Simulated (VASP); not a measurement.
# Si16P (a cell with a defect) in VASP: molecular dynamics with LDA

Aim: the molecular dynamics of Si16P (a cell with a defect) with LDA.

All numbers are computed with VASP 6.6.1; they aren't measurements. Logs are shortened: lines on timing, memory, paths and dates and some standing lists are left out, and cuts for length are marked.

**1. The cell of the first run**

The cell holds a defect, 17 atoms: a = 7.679 Å, b = 7.679 Å, c = 7.679 Å, α = 60.00°, β = 60.00°, γ = 60.00°.

**2. Molecular dynamics, LDA, collinear spin, zero start**

File INCAR:

```
PREC = Accurate
ENCUT = 520
EDIFF = 1E-5
ISMEAR = -1
SIGMA = 0.05
LREAL = Auto
LASPH = True
NELM = 150
ALGO = Normal
ISIF = 2
LWAVE = False
LCHARG = True
ISPIN = 2
MAGMOM = 0 0 0 0 0 0 0 0 0 0 0 0 0 0 0 0 0
LORBIT = 11
GGA = CA
NBANDS = 52
IBRION = 0
NSW = 40
POTIM = 3.0
TEBEG = 2400.0
TEEND = 2400.0
ISYM = 0
NELMIN = 4
RANDOM_SEED = 84645 0 0
MDALGO = 2
SMASS = 0
```

File KPOINTS:

```
Automatic mesh
0
Gamma
  2 2 2
```

File POSCAR:

```
Si16P
1.0
    0.0000000000      5.4300000000      5.4300000000
    5.4300000000      0.0000000000      5.4300000000
    5.4300000000      5.4300000000      0.0000000000
Si P
16 1
Direct
   -0.0037904400      0.0034336300     -0.0031405700
    0.1237261600      0.1278813100      0.1242183100
   -0.0036561800      0.0033129700      0.5034365800
    0.1270086700      0.1243357800      0.6243263200
    0.0018581400      0.4997879300     -0.0010429800
    0.1238919100      0.6242471200      0.1243219600
   -0.0035237200      0.4969578200      0.5033128800
    0.1240654200      0.6243703400      0.6271633000
    0.5037870400      0.0043905600     -0.0040447000
    0.6239278600      0.1240483300      0.1279384100
    0.4995709500      0.0000422600      0.5002475500
    0.6239865700      0.1240723900      0.6241414900
    0.5036947400      0.4958878900     -0.0039413800
    0.6298843600      0.6232802700      0.1234638100
    0.5036001800      0.4959990100      0.5043193500
    0.6240450500      0.6276734700      0.6241567800
    0.2561346000      0.7491214100      0.2467581700
```

Potentials or basis: VASP PAW LDA potentials, release 64 (Si, P).

Command:

```sh
$ cat potpaw_LDA.64/Si/POTCAR potpaw_LDA.64/P/POTCAR > POTCAR
$ mpirun -np 1 vasp_std > vasp.out
```

OUTCAR:

```text
PREC = Accurate
   ENCUT = 520
   EDIFF = 1E-5
   ISMEAR = -1
   LREAL = Auto
   LASPH = True
   NELM = 150
   ISIF = 2
   ISPIN = 2
   LORBIT = 11
   GGA = CA
   IBRION = 0
   NSW = 40
   POTIM = 3.0
   TEBEG = 2400.0
   ISYM = 0
   NELMIN = 4

 ion  position               nearest neighbor table
   1  0.996  0.003  0.997-  10 2.33   4 2.34   6 2.38   2 2.38  17 2.77
   2  0.124  0.128  0.124-   5 2.33  17 2.38   3 2.38   1 2.38   9 2.38
   3  0.996  0.003  0.503-  12 2.34   4 2.34   8 2.38   2 2.38  17 2.77
   4  0.127  0.124  0.624-  11 2.34   1 2.34   3 2.34   7 2.34
   5  0.002  0.500  0.999-   8 2.33   6 2.33   2 2.33  14 2.33
   6  0.124  0.624  0.124-   5 2.33   7 2.38   1 2.38  17 2.38  13 2.38
   7  0.996  0.497  0.503-  16 2.34   4 2.34   8 2.38   6 2.38  17 2.78
   8  0.124  0.624  0.627-   5 2.33   7 2.38   3 2.38  15 2.38  17 2.39
   9  0.504  0.004  0.996-  10 2.33  12 2.33   2 2.38  14 2.39  17 2.73
  10  0.624  0.124  0.128-   9 2.33  13 2.33  11 2.33   1 2.33
  11  0.500  0.000  0.500-  10 2.33  12 2.33  16 2.33   4 2.34
  12  0.624  0.124  0.624-   9 2.33  15 2.33  11 2.33   3 2.34
  13  0.504  0.496  0.996-  10 2.33  16 2.33   6 2.38  14 2.39  17 2.74
  14  0.630  0.623  0.123-   5 2.33  17 2.34  15 2.39  13 2.39   9 2.39
  15  0.504  0.496  0.504-  12 2.33  16 2.33   8 2.38  14 2.39  17 2.74
  16  0.624  0.628  0.624-  13 2.33  15 2.33  11 2.33   7 2.34
  17  0.256  0.749  0.247-  14 2.34   2 2.38   6 2.38   8 2.39   9 2.73  13 2.74  15 2.74   1 2.77
                             3 2.77   7 2.78

IMPORTANT INFORMATION: All symmetrisations will be switched off!
NOSYMM: (Re-)initialisation of all symmetry stuff for point group C_1.

----------------------------------------------------------------------------------------

                                     Primitive cell

  volume of cell :     320.2060

  direct lattice vectors                    reciprocal lattice vectors
     0.000000000  5.430000000  5.430000000    -0.092081031  0.092081031  0.092081031
     5.430000000  0.000000000  5.430000000     0.092081031 -0.092081031  0.092081031
     5.430000000  5.430000000  0.000000000     0.092081031  0.092081031 -0.092081031

  length of vectors
     7.679179644  7.679179644  7.679179644     0.159489025  0.159489025  0.159489025

  position of ions in fractional coordinates (direct lattice)
     0.996209560  0.003433630  0.996859430
     0.123726160  0.127881310  0.124218310
     0.996343820  0.003312970  0.503436580
     0.127008670  0.124335780  0.624326320
     0.001858140  0.499787930  0.998957020
     0.123891910  0.624247120  0.124321960
[... 9 lines left out ...]
     0.624045050  0.627673470  0.624156780
     0.256134600  0.749121410  0.246758170

  ion indices of the primitive-cell ions
   primitive index   ion index
                 1           1
                 2           2
                 3           3
                 4           4
                 5           5
                 6           6
[... 9 lines left out ...]
                16          16
[... 285 lines left out ...]
  kinetic energy EKIN   =         4.281975
  kin. lattice  EKIN_LAT=         0.000000  (temperature 2070.41 K)
  nose potential ES     =        -0.004316
  nose kinetic   EPS    =         0.000304
  ---------------------------------------------------
  total energy   ETOTAL =       -92.655151 eV

 E-fermi :   6.4808     XC(G=0):  -9.9893

 val. band max:        6.4696094749   @ k =   0.5000   0.0000   0.5000
 cond. band min:       6.4929532776   @ k =   0.0000   0.5000   0.0000
 fundamental gap:      0.0233438027
 Fermi energy:         6.4808295577

 spin component 1

 k-point     1 :       0.0000    0.0000    0.0000
  band No.  band energies     occupation
      1      -7.0653      1.00000
      2      -4.9083      1.00000
      3      -4.2338      1.00000
      4      -3.3482      1.00000
      5      -3.0561      1.00000
      6      -2.8582      1.00000
[... 776 lines left out ...]
     45       9.5031      0.00000
     46       9.7796      0.00000
 [bands above 46 left out]

[... ionic steps 4 to 37 ...]

--------------------------------------- Ionic step       38  -------------------------------------------

 number of electron      69.0000000 magnetization       0.0000107

 number of electron      69.0000000 magnetization      -0.0000065
[... 123 lines left out ...]
 number of electron      69.0000000 magnetization       0.0000002

 number of electron      69.0000000 magnetization      -0.0000002

 Free energy of the ion-electron system (eV)
  ---------------------------------------------------
  ext. energy  EPLUGINS =         0.00000000
  ---------------------------------------------------
  free energy    TOTEN  =       -89.90748254 eV

  energy without entropy =      -89.84363233  energy(sigma->0) =      -89.87555743

 E-fermi :   6.5711     XC(G=0): -10.0250

 val. band max:        6.4918851167   @ k =   0.0000   0.5000   0.5000
 cond. band min:       6.5727248102   @ k =   0.5000   0.5000   0.0000
 fundamental gap:      0.0808396935
 Fermi energy:         6.5710611320

 spin component 1

 k-point     1 :       0.0000    0.0000    0.0000
  band No.  band energies     occupation
      1      -6.4952      1.00000
      2      -4.7336      1.00000
      3      -4.1311      1.00000
      4      -3.1758      1.00000
      5      -2.9110      1.00000
      6      -2.7879      1.00000
[... 776 lines left out ...]
     45       9.2603      0.00000
     46       9.4706      0.00000
 [bands above 46 left out]

------------------------ aborting loop because EDIFF is reached ----------------------------------------

  FORCE on cell =-STRESS in cart. coord.  units (eV):
  Direction    XX          YY          ZZ          XY          YZ          ZX
  --------------------------------------------------------------------------------------
  -------------------------------------------------------------------------------------
  Total      -11.8227559     -5.6500509     -7.8658029     -2.7813449     -1.1442794     -1.0427265
  in kB      -59.1561390    -28.2704982    -39.3571969    -13.9166900     -5.7254970     -5.2173685
  external PRESSURE =     -42.2612780 kB  Pullay stress =       0.0000000 kB
[... 38 lines left out ...]
  ENERGY OF THE ELECTRON-ION-THERMOSTAT SYSTEM (eV)
  ---------------------------------------------------
% ion-electron   TOTEN  =       -89.907483  see above
  kinetic energy EKIN   =         4.034276
  kin. lattice  EKIN_LAT=         0.000000  (temperature 1950.65 K)
  nose potential ES     =        -8.133264
  nose kinetic   EPS    =         1.363932
  ---------------------------------------------------
  total energy   ETOTAL =       -92.642539 eV

 total charge

# of ion       s       p       d       tot
------------------------------------------
    1        0.887   0.648   0.000   1.535
    2        0.840   0.769   0.000   1.609
    3        0.864   0.687   0.000   1.551
    4        0.840   0.823   0.000   1.663
    5        0.880   0.641   0.000   1.521
    6        0.857   0.713   0.000   1.570
[... 9 lines left out ...]
   16        0.873   0.692   0.000   1.564
   17        1.093   1.340   0.000   2.434
--------------------------------------------------
tot         14.498  13.602   0.000  28.100

 magnetization (x)

# of ion       s       p       d       tot
------------------------------------------
    1        0.000   0.000   0.000   0.000
    2        0.000   0.000   0.000   0.000
    3        0.000  -0.000   0.000  -0.000
    4        0.000   0.000   0.000   0.000
    5        0.000   0.000   0.000   0.000
    6       -0.000  -0.000   0.000  -0.000
[... 9 lines left out ...]
   16       -0.000  -0.000   0.000  -0.000
   17       -0.000  -0.000   0.000  -0.000
--------------------------------------------------
tot          0.000   0.000   0.000   0.000
```

OSZICAR:

```text
N       E                     dE             d eps       ncg     rms          rms(c)
DAV:   1     0.162638665580E+03    0.16264E+03   -0.26338E+04  1664   0.109E+03
DAV:   2    -0.840619437043E+02   -0.24670E+03   -0.23284E+03  2056   0.167E+02
[... 290 lines left out ...]
       N       E                     dE             d eps       ncg     rms          rms(c)
DAV:   1    -0.899030708414E+02    0.46132E-01   -0.17206E-01  2288   0.284E+00    0.336E-01
DAV:   2    -0.899075145143E+02   -0.44437E-02   -0.48480E-02  1800   0.884E-01    0.163E-01
DAV:   3    -0.899075173969E+02   -0.28827E-05   -0.82837E-04  2184   0.110E-01    0.115E-01
DAV:   4    -0.899074896612E+02    0.27736E-04   -0.73177E-05  2008   0.275E-02    0.662E-02
DAV:   5    -0.899074825395E+02    0.71217E-05   -0.18505E-05  1256   0.146E-02
     40 T=  1951. E= -.92642539E+02 F= -.89907483E+02 E0= -.89875557E+02  EK= 0.40343E+01 SP= -.81E+01 SK= 0.14E+01 mag=      0.000
```

It took 70 min on 1 thread of Intel Xeon 6975P-C (Granite Rapids), shared host; peak memory 0.78 GiB.

Results:

```
Valence electrons inside the program's atomic spheres : Si 1.53, 1.61, 1.55, 1.66, 1.52, 1.57, 1.60, 1.59, 1.69, 1.67, 1.70, 1.56; P 2.43
```

The path:
```csv
step,potential energy change (eV),largest force (eV/Å),pressure (GPa),volume (Å³),temperature (K)
1,0.0000,0.0776,1.80,320.21,2400
2,0.1771,1.0125,2.28,320.21,2314
3,0.6903,2.0013,3.01,320.21,2070
4,1.4406,2.9884,3.88,320.21,1721
5,2.2454,3.9087,4.75,320.21,1354
6,2.9038,4.4505,5.38,320.21,1066
7,3.2667,4.4429,5.61,320.21,926
8,3.3011,4.3059,5.40,320.21,953
9,3.1007,3.8866,4.84,320.21,1113
10,2.8310,3.0297,4.13,320.21,1334
11,2.6541,2.1944,3.45,320.21,1546
12,2.6717,2.1514,2.95,320.21,1696
13,2.9060,2.7412,2.68,320.21,1767
14,3.3106,3.0489,2.61,320.21,1771
15,3.8000,2.9836,2.67,320.21,1745
16,4.2790,3.4822,2.73,320.21,1731
17,4.6623,3.9021,2.70,320.21,1777
18,4.8948,3.9640,2.48,320.21,1918
19,4.9746,3.6545,2.10,320.21,2167
20,4.9680,3.0423,1.60,320.21,2503
21,4.9893,2.7133,1.13,320.21,2873
22,5.1506,3.6887,0.85,320.21,3213
23,5.5159,5.5230,0.90,320.21,3470
24,6.0622,7.0703,1.24,320.21,3630
25,6.6838,7.6368,1.70,320.21,3720
26,7.2757,6.8931,2.12,320.21,3778
27,7.7709,5.7842,2.35,320.21,3836
28,8.0608,6.6139,2.22,320.21,3940
29,8.0437,6.1677,1.61,320.21,4131
30,7.7677,4.7661,0.56,320.21,4377
31,7.3867,3.4781,-0.72,320.21,4588
32,7.0421,2.7138,-2.00,320.21,4680
33,6.8096,2.3644,-3.09,320.21,4609
34,6.7149,2.0988,-3.93,320.21,4377
35,6.7650,2.2247,-4.45,320.21,4008
36,6.9506,2.3139,-4.64,320.21,3546
37,7.2211,3.1109,-4.57,320.21,3052
38,7.4919,4.0297,-4.37,320.21,2592
39,7.6743,4.5453,-4.23,320.21,2218
40,7.7160,4.4817,-4.23,320.21,1951
```

Caveat: the k points lie up to 0.50 Å⁻¹ apart.
